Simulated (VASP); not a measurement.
# Hf (Im-3m) in VASP: further runs

Runs on Hf. Level: PBEsol. Tasks: single point, relaxation of cell and atoms.

Program: VASP 6.6.1. These are calculated values, not measurements. Logs are shortened: lines on timing, memory, paths and dates and some standing lists are left out, and cuts for length are marked.

### Step 1. The cell of the first run

It takes space group Im-3m (No. 229, cubic). The conventional cell has a = 3.380 Å, b = 3.380 Å, c = 3.380 Å, α = 90.00°, β = 90.00°, γ = 90.00°. Within 3.9 Å of Hf (site symmetry m-3m) lie 14 Hf at 2.93 to 3.38 Å.

This isn't the form of Hf at room conditions, which is hcp.

### Step 2. Single point, PBEsol

The input, INCAR:

```
SYSTEM = Hf
PREC     = Accurate       ! precision mode
ENCUT    = 500            ! plane-wave cutoff, eV
EDIFF    = 1E-6           ! SCF threshold, eV
ISMEAR   = 0              ! smearing method
SIGMA    = 0.1            ! smearing width, eV
LREAL    = .False.        ! projectors in reciprocal space
LASPH    = .True.         ! aspherical terms in the spheres
NELM     = 120            ! most SCF steps
ALGO     = Normal         ! electronic algorithm
ISIF     = 2              ! what is computed and relaxed
LWAVE    = .False.        ! write WAVECAR
LCHARG   = .False.        ! write CHGCAR
GGA      = PS             ! functional
NBANDS   = 11             ! bands
GGA_COMPAT= .False.
```

The input, KPOINTS:

```
regular mesh
0
Gamma
  18 18 18
  0 0 0
```

The input, POSCAR:

```
Hf
1.0
   -1.6899834792      1.6899834792      1.6899834792
    1.6899834792     -1.6899834792      1.6899834792
    1.6899834792      1.6899834792     -1.6899834792
Hf
1
Direct
    0.0000000000      0.0000000000      0.0000000000
```

Potentials or basis: VASP PAW PBE potentials, release 64 (Hf_pv).

The run is started by

```bash
$ cat potpaw_PBE.64/Hf_pv/POTCAR > POTCAR
$ mpirun -np 1 vasp_std > vasp.out
```

OUTCAR:

```text
SYSTEM = Hf
   PREC = Accurate
   ENCUT = 500
   EDIFF = 1E-6
   ISMEAR = 0
   LREAL = .False.
   LASPH = .True.
   NELM = 120
   ISIF = 2
   GGA = PS

 ion  position               nearest neighbor table
   1  0.000  0.000  0.000-

  LATTYP: Found a body centered cubic cell.
 ALAT       =     3.3799669584

  Lattice vectors:

 A1 = (  -1.6899834792,   1.6899834792,   1.6899834792)
 A2 = (   1.6899834792,  -1.6899834792,   1.6899834792)
 A3 = (   1.6899834792,   1.6899834792,  -1.6899834792)

Analysis of symmetry for initial positions (statically):
=====================================================================
 Subroutine PRICEL returns:
 Original cell was already a primitive cell.

 Routine SETGRP: Setting up the symmetry group for a
 body centered cubic supercell.

 Subroutine GETGRP returns: Found 48 space group operations
 (whereof 48 operations were pure point group operations)
 out of a pool of 48 trial point group operations.

The static configuration has the point symmetry O_h .

Analysis of symmetry for dynamics (positions and initial velocities):
=====================================================================
 Subroutine PRICEL returns:
 Original cell was already a primitive cell.

 Routine SETGRP: Setting up the symmetry group for a
 body centered cubic supercell.

 Subroutine GETGRP returns: Found 48 space group operations
 (whereof 48 operations were pure point group operations)
 out of a pool of 48 trial point group operations.

The dynamic configuration has the point symmetry O_h .

 Subroutine INISYM returns: Found 48 space group operations
 (whereof 48 operations are pure point group operations),
 and found     1 'primitive' translations

----------------------------------------------------------------------------------------

                                     Primitive cell

  volume of cell :      19.3067

  direct lattice vectors                    reciprocal lattice vectors
    -1.689983479  1.689983479  1.689983479     0.000000000  0.295860880  0.295860880
     1.689983479 -1.689983479  1.689983479     0.295860880  0.000000000  0.295860880
     1.689983479  1.689983479 -1.689983479     0.295860880  0.295860880  0.000000000

  length of vectors
     2.927137250  2.927137250  2.927137250     0.418410470  0.418410470  0.418410470

  position of ions in fractional coordinates (direct lattice)
     0.000000000  0.000000000  0.000000000

  ion indices of the primitive-cell ions
   primitive index   ion index
                 1           1

[... 78 lines left out ...]
   ISYM   =      2    0-nonsym 1-usesym 2-fastsym
   POTIM  = 0.5000    time-step for ionic-motion
   TEBEG  =    0.0;   TEEND  =   0.0 temperature during run
   PSTRESS=    0.0 pullay stress
   NELECT =      10.0000    total number of electrons
   NUPDOWN=      -1.0000    fix difference up-down
   EMIN   =  10.00;   EMAX   =-10.00  energy-range for DOS
   EFERMI =   0.00;   METHOD = LEGACY
   ISMEAR =     0;   SIGMA  =   0.10  broadening in eV -4-tet -1-fermi 0-gaus
   EFERMI_NEDOS =   21; number of points for ismear=-14 and -15
   IALGO  =     38    algorithm
   IMIX   =      4    mixing-type and parameters
     AMIX     =   0.40;   BMIX     =  1.00
     AMIX_MAG =   1.60;   BMIX_MAG =  1.00
  volume/ion in A,a.u.               =      19.31       130.29
  Fermi-wavevector in a.u.,A,eV,Ry     =   1.314737  2.484494 23.518141  1.728535
  Thomas-Fermi vector in A             =   2.444969
   LORBIT       =      0    0 simple, 1 ext, 2 COOP (PROOUT), +10 PAW based schemes
   GGA     = PS    functional components
   LHFCALC =     F    Hartree Fock is set to
   AEXX    =    0.0000 exact exchange contribution
   IVDW    =     0    specifies the selected vdW correction
   LEPSILON=     F    determine dielectric tensor
   LRPA    =     F    only Hartree local field effects (RPA)
 non-spin polarized calculation
 Gauss-broadening in eV      SIGMA  =   0.10
  energy-cutoff  :      500.00
  volume of cell :       19.31
 maximum number of plane-waves:       500
 NGX is ok and might be reduce to    24

 number of electron      10.0000000 magnetization

 Free energy of the ion-electron system (eV)
  ---------------------------------------------------
  ext. energy  EPLUGINS =         0.00000000
  ---------------------------------------------------
  free energy    TOTEN  =       -10.27168552 eV

  energy without entropy =      -10.26301028  energy(sigma->0) =      -10.26734790

 E-fermi :   5.4208     XC(G=0): -12.0815

 val. band max:        5.3981021433   @ k =  -0.3889   0.3889   0.1111
 cond. band min:       5.4317112964   @ k =  -0.2778   0.2778   0.1667
 fundamental gap:      0.0336091531
 Fermi energy:         5.4207730769

 k-point     1 :       0.0000    0.0000    0.0000
  band No.  band energies     occupation
      1     -23.7513      2.00000
      2     -23.7513      2.00000
      3     -23.7513      2.00000
      4      -2.0469      2.00000
      5       7.0572      0.00000
      6       7.0572      0.00000
      7       7.0572      0.00000
      8      10.3005      0.00000
      9      10.3005      0.00000
     10      19.2275      0.00000
     11      19.4933      0.00000
[... 309 lines left out ...]
 k-point    24 :       0.3889    0.1111    0.0000
  band No.  band energies     occupation
      1     -25.0001      2.00000
      2     -24.2104      2.00000
      3     -23.8214      2.00000
      4       1.9683      2.00000
      5       4.7498      2.00000
      6       6.4500      0.00000
      7      10.0444      0.00000
      8      11.4676      0.00000
      9      14.3732      0.00000
     10      17.2798      0.00000
     11      17.9704      0.00000

 [... further k-points ...]

------------------------ aborting loop because EDIFF is reached ----------------------------------------

  FORCE on cell =-STRESS in cart. coord.  units (eV):
  Direction    XX          YY          ZZ          XY          YZ          ZX
  --------------------------------------------------------------------------------------
  -------------------------------------------------------------------------------------
  Total        1.4209890      1.4209890      1.4209890      0.0000000      0.0000000     -0.0000000
  in kB      117.9217573    117.9217573    117.9217573      0.0000000      0.0000000     -0.0000000
  external PRESSURE =     117.9217573 kB  Pullay stress =       0.0000000 kB

 VOLUME and BASIS-vectors are now :
 -----------------------------------------------------------------------------
  energy-cutoff  :      500.00
  volume of cell :       19.31
      direct lattice vectors                 reciprocal lattice vectors
    -1.689983479  1.689983479  1.689983479     0.000000000  0.295860880  0.295860880
     1.689983479 -1.689983479  1.689983479     0.295860880  0.000000000  0.295860880
     1.689983479  1.689983479 -1.689983479     0.295860880  0.295860880  0.000000000

 POSITION                                       TOTAL-FORCE (eV/Angst)
 -----------------------------------------------------------------------------------
      0.00000      0.00000      0.00000        -0.000000      0.000000      0.000000
 -----------------------------------------------------------------------------------
    total drift:                               -0.000000      0.000000     -0.000000

  FREE ENERGIE OF THE ION-ELECTRON SYSTEM (eV)
  ---------------------------------------------------
  free  energy   TOTEN  =       -10.2716855217 eV

  energy  without entropy=      -10.2630102798  energy(sigma->0) =      -10.26734790
```

OSZICAR:

```text
N       E                     dE             d eps       ncg     rms          rms(c)
DAV:   1     0.127231706616E+02    0.12723E+02   -0.56318E+03  4354   0.827E+02
DAV:   2    -0.101264878437E+02   -0.22850E+02   -0.22036E+02  5303   0.155E+02
DAV:   3    -0.105595209023E+02   -0.43303E+00   -0.43039E+00  5333   0.148E+01
DAV:   4    -0.105608052856E+02   -0.12844E-02   -0.12842E-02  4810   0.978E-01
DAV:   5    -0.105608108901E+02   -0.56044E-05   -0.56035E-05  5224   0.572E-02    0.478E+01
DAV:   6    -0.103485466872E+02    0.21226E+00   -0.16928E-01  4890   0.301E+00    0.281E+01
DAV:   7    -0.102747277758E+02    0.73819E-01   -0.24863E-01  4974   0.354E+00    0.120E+00
DAV:   8    -0.102716561529E+02    0.30716E-02   -0.15294E-02  4798   0.893E-01    0.803E-02
DAV:   9    -0.102716840577E+02   -0.27905E-04   -0.23084E-04  5284   0.124E-01    0.341E-02
DAV:  10    -0.102716855724E+02   -0.15147E-05   -0.91913E-06  4890   0.235E-02    0.201E-02
DAV:  11    -0.102716855217E+02    0.50633E-07   -0.12343E-06  3487   0.866E-03
   1 F= -.10271686E+02 E0= -.10267348E+02  d E =-.867524E-02
```

It took 20 s on 1 thread of Intel Xeon 8259CL, shared host; peak memory 0.17 GiB.

What came out:

```yaml
Free_energy: -10.2717 eV
Pressure: 11.8 GPa
Band_gap_on_the_k_mesh: zero (bands 5 and 6 overlap by 2.42 eV)
```

Levels at points of the mesh, in eV from the Fermi level:
| k point | band 2 | band 3 | band 4 | band 5 | band 6 | band 7 | band 8 | band 9 |
| --- | --- | --- | --- | --- | --- | --- | --- | --- |
| (0.00, 0.00, 0.00) | -29.17 | -29.17 | -7.47 | 1.64 | 1.64 | 1.64 | 4.88 | 4.88 |
| (0.50, 0.00, 0.00) | -29.59 | -29.18 | -3.84 | -0.77 | 1.80 | 4.80 | 5.97 | 9.05 |
| (0.50, 0.50, 0.50) | -30.08 | -30.08 | -3.24 | -3.24 | 7.99 | 7.99 | 7.99 | 8.55 |

Caveat: the cell stands under pressure; the PAW data sets were made with another functional, which shifts forces and pressure a little; spin-orbit coupling is left out, which moves the levels of the heavy elements.

### Step 3. Single point, PBEsol

This run uses another cell than the first one, of 21.27 Å³/atom.

The input, INCAR:

```
PREC = Accurate
ENCUT = 500
EDIFF = 1E-6
ISMEAR = 0
SIGMA = 0.1
LREAL = F
LASPH = T
NELM = 120
ALGO = Normal
ISIF = 2
LWAVE = F
LCHARG = F
GGA = PS
NBANDS = 11
GGA_COMPAT = F
```

The input, KPOINTS:

```
Automatic mesh
0
Gamma
  18 18 18
```

The input, POSCAR:

```
Hf
1.0
   -1.7453191702      1.7453191702      1.7453191702
    1.7453191702     -1.7453191702      1.7453191702
    1.7453191702      1.7453191702     -1.7453191702
Hf
1
Direct
    0.0000000000      0.0000000000      0.0000000000
```

Potentials or basis: VASP PAW PBE potentials, release 64 (Hf_pv).

The run is started by

```bash
$ cat potpaw_PBE.64/Hf_pv/POTCAR > POTCAR
$ mpirun -np 1 vasp_std > vasp.out
```

OUTCAR:

```text
PREC = Accurate
   ENCUT = 500
   EDIFF = 1E-6
   ISMEAR = 0
   LREAL = F
   LASPH = T
   NELM = 120
   ISIF = 2
   GGA = PS

 ion  position               nearest neighbor table
   1  0.000  0.000  0.000-

  LATTYP: Found a body centered cubic cell.
 ALAT       =     3.4906383404

  Lattice vectors:

 A1 = (  -1.7453191702,   1.7453191702,   1.7453191702)
 A2 = (   1.7453191702,  -1.7453191702,   1.7453191702)
[... 516 lines left out ...]
      9      12.7701      0.00000
     10      15.3102      0.00000
     11      16.5367      0.00000

 [... further k-points ...]

------------------------ aborting loop because EDIFF is reached ----------------------------------------

  FORCE on cell =-STRESS in cart. coord.  units (eV):
  Direction    XX          YY          ZZ          XY          YZ          ZX
  --------------------------------------------------------------------------------------
  -------------------------------------------------------------------------------------
  Total       -0.0308972     -0.0308972     -0.0308972     -0.0000000     -0.0000000      0.0000000
  in kB       -2.3277952     -2.3277952     -2.3277952     -0.0000000     -0.0000000      0.0000000
  external PRESSURE =      -2.3277952 kB  Pullay stress =       0.0000000 kB

 VOLUME and BASIS-vectors are now :
 -----------------------------------------------------------------------------
  energy-cutoff  :      500.00
  volume of cell :       21.27
      direct lattice vectors                 reciprocal lattice vectors
    -1.745319170  1.745319170  1.745319170     0.000000000  0.286480552  0.286480552
     1.745319170 -1.745319170  1.745319170     0.286480552  0.000000000  0.286480552
     1.745319170  1.745319170 -1.745319170     0.286480552  0.286480552  0.000000000

 POSITION                                       TOTAL-FORCE (eV/Angst)
 -----------------------------------------------------------------------------------
      0.00000      0.00000      0.00000        -0.000000     -0.000000      0.000000
 -----------------------------------------------------------------------------------
    total drift:                                0.000000      0.000000      0.000000

  FREE ENERGIE OF THE ION-ELECTRON SYSTEM (eV)
  ---------------------------------------------------
  free  energy   TOTEN  =       -10.3382821579 eV

  energy  without entropy=      -10.3288134930  energy(sigma->0) =      -10.33354783
```

stdout:

```text
POSCAR found type information on POSCAR Hf
 POSCAR found :  1 types and       1 ions
 scaLAPACK will be used
 -----------------------------------------------------------------------------
|                                                                             |
|                                                                             |
|     You enforced a specific xc type in the INCAR file but a different       |
|     I HOPE YOU KNOW WHAT YOU ARE DOING!                                     |
|                                                                             |
 -----------------------------------------------------------------------------

 LDA part: xc-table for (Slater+PW92), standard interpolation
 POSCAR, INCAR and KPOINTS ok, starting setup
 FFT: planning ... GRIDC
 FFT: planning ... GRID_SOFT
 FFT: planning ... GRID
 WAVECAR not read
 entering main loop
```

It took 15 s on 1 thread of Intel Xeon 8259CL, shared host; peak memory 0.17 GiB.

Results:

| Item | Value |
| --- | --- |
| Free energy | -10.3383 eV |
| Pressure | -0.2 GPa |
| Band gap on the k mesh | zero (bands 5 and 6 overlap by 2.24 eV) |

Levels at points of the mesh, in eV from the Fermi level:
```csv
k point,band 1,band 2,band 3,band 4,band 5,band 6,band 7,band 8,band 9,band 10
"(0.00, 0.00, 0.00)",-29.57,-29.57,-29.57,-7.20,1.56,1.56,1.56,4.50,4.50,13.57
"(0.50, 0.00, 0.00)",-30.55,-29.89,-29.58,-3.53,-0.59,1.30,4.35,5.41,8.09,10.76
"(0.50, 0.50, 0.50)",-30.25,-30.25,-30.25,-2.79,-2.79,7.18,7.18,7.18,7.65,7.65
```

Caveat: the PAW data sets were made with another functional, which shifts forces and pressure a little; spin-orbit coupling is left out, which moves the levels of the heavy elements.

### Step 4. Relaxation of cell and atoms, PBEsol, target pressure 100 GPa, at which the enthalpy is minimised

This run uses another cell than the first one, of 13.64 Å³/atom.

The input, INCAR:

```
SYSTEM = Hf
PREC = Accurate
ENCUT = 500
EDIFF = 1E-7
ISMEAR = 0
SIGMA = 0.1
LREAL = .FALSE.
LASPH = .TRUE.
NELM = 120
ALGO = Normal
ISIF = 3
LWAVE = .FALSE.
LCHARG = .FALSE.
GGA = PS
IBRION = 2
NSW = 70
EDIFFG = -0.004
PSTRESS = 1000.0
GGA_COMPAT = .FALSE.
NELMIN = 4
```

The input, KPOINTS:

```
regular mesh
0
G
  18 18 18
  0 0 0
```

The input, POSCAR:

```
Hf
1.0
   -1.5052465886      1.5052465886      1.5052465886
    1.5052465886     -1.5052465886      1.5052465886
    1.5052465886      1.5052465886     -1.5052465886
Hf
1
Direct
    0.0000000000      0.0000000000      0.0000000000
```

The run is started by

```bash
$ cat potpaw_PBE.64/Hf_pv/POTCAR > POTCAR
$ mpirun -np 1 vasp_std > vasp.out
```

It took 27 s on 1 thread of Intel Xeon 8259CL, shared host; peak memory 0.15 GiB.

The run converged. Its results:

| Quantity | Value |
| --- | --- |
| Free energy | -8.6500 eV |
| Relaxed volume | 13.62 Å³/atom |
| Relaxed cell | a = 2.606 Å, b = 2.606 Å, c = 2.606 Å, α = 109.47°, β = 109.47°, γ = 109.47° |
| Space group after relaxing (to 0.1 Å) | Im-3m (No. 229) |
| Energy change on relaxing (the run minimises the enthalpy) | +15.6 meV/atom |
| Ionic steps | 3 |
| Pressure after relaxing | 100.0 GPa |
| Band gap on the k mesh | zero (bands 5 and 6 overlap by 2.95 eV) |

The path:
| step | energy change (eV) | largest force (eV/Å) | pressure (GPa) | volume (Å³) |
| --- | --- | --- | --- | --- |
| 1 | 0.0000 | 0.0000 | 99.29 | 13.64 |
| 2 | 0.0746 | 0.0000 | 102.69 | 13.52 |
| 3 | 0.0156 | 0.0000 | 100.00 | 13.62 |

Final structure:
```
CELL_PARAMETERS angstrom
-1.50433 1.50433 1.50433
1.50433 -1.50433 1.50433
1.50433 1.50433 -1.50433
ATOMIC_POSITIONS crystal
Hf 0.00000 0.00000 0.00000
```

Levels at points of the mesh, in eV from the Fermi level:
| k point | band 2 | band 3 | band 4 | band 5 | band 6 | band 7 | band 8 | band 9 |
| --- | --- | --- | --- | --- | --- | --- | --- | --- |
| (0.00, 0.00, 0.00) | -27.84 | -27.84 | -8.10 | 1.63 | 1.63 | 1.63 | 6.11 | 6.11 |
| (0.50, 0.00, 0.00) | -28.93 | -27.91 | -5.37 | -1.94 | 4.73 | 6.52 | 8.07 | 13.09 |
| (0.50, 0.50, 0.50) | -30.22 | -30.22 | -5.59 | -5.59 | 11.28 | 11.28 | 11.28 | 12.82 |

Caveat: the cell is relaxed towards a set pressure, so the run minimises the enthalpy, not the energy; the PAW data sets were made with another functional, which shifts forces and pressure a little; spin-orbit coupling is left out, which moves the levels of the heavy elements.

(Continued in part 2 of 2.)

The gap in the log of VASP goes by the Fermi energy; the results here count the filled bands.